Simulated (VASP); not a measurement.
## PtSe2: single point with PBEsol+D3(BJ)

PtSe2:

```
CELL_PARAMETERS angstrom
3.73886 0.00000 0.00000
-1.86943 3.23795 0.00000
0.00000 0.00000 4.62967
ATOMIC_POSITIONS crystal
Pt 0.00000 0.00000 0.00000
Se 0.33333 0.66667 0.25055
Se 0.66667 0.33333 0.74945
```

This cell differs from its parent crystal: atoms shifted along a free coordinate, c/a of the conventional cell at fixed volume 1.2383.

```yaml
Program: VASP 6.6.1
Task: single point
Functional: PBEsol
Dispersion: D3(BJ)
Potentials_or_basis: VASP PAW PBE potentials, release 64 (Pt, Se)
Cutoff: 500 eV
k_mesh: 12 × 12 × 8
Occupations: gaussian, width 0.15 eV
Spin: no spin polarisation
Dipole_correction: no
Further_INCAR_settings: ALGO = Normal; EDIFF = 1e-06; NBANDS = 18
```

```
Pressure                   : 7.2 GPa
Largest force              : 1.446 eV/Å
Band gap on the k mesh     : zero (bands 11 and 12 overlap by 0.74 eV)
Dispersion energy per atom : -0.464 eV
```

Forces in eV/Å, atoms in the order of the input:
```
Pt   0.000  0.000  0.000
Se   0.000  0.000  1.446
Se   0.000  0.000 -1.446
```

Stress tensor (GPa, compression positive):
```
7.42 0.00 0.00
0.00 7.42 0.00
0.00 0.00 6.65
```

Levels at points of the mesh, in eV from the Fermi level:
```
           k point  band 8  band 9  band 10  band 11  band 12  band 13  band 14  band 15
(0.00, 0.00, 0.00)   -2.50   -1.33    -1.33     0.65     1.30     1.30     2.92     4.39
(0.50, 0.00, 0.00)   -3.94   -3.90    -3.86    -3.07     0.60     2.78     4.75     6.13
(0.00, 0.00, 0.50)   -3.11   -1.93    -1.93    -1.61     2.55     2.55     4.90     6.12
(0.50, 0.00, 0.50)   -3.84   -3.38    -3.38    -1.16     0.86     1.45     4.72     5.31
```

Wall time 2 min on 1 thread of Intel Xeon 8481C, with other jobs on the host, peak memory 0.28 GiB.

Caveat: the cell stands under pressure; the PAW data sets were made with another functional, which shifts forces and pressure a little; spin-orbit coupling is left out, which moves the levels of the heavy elements.
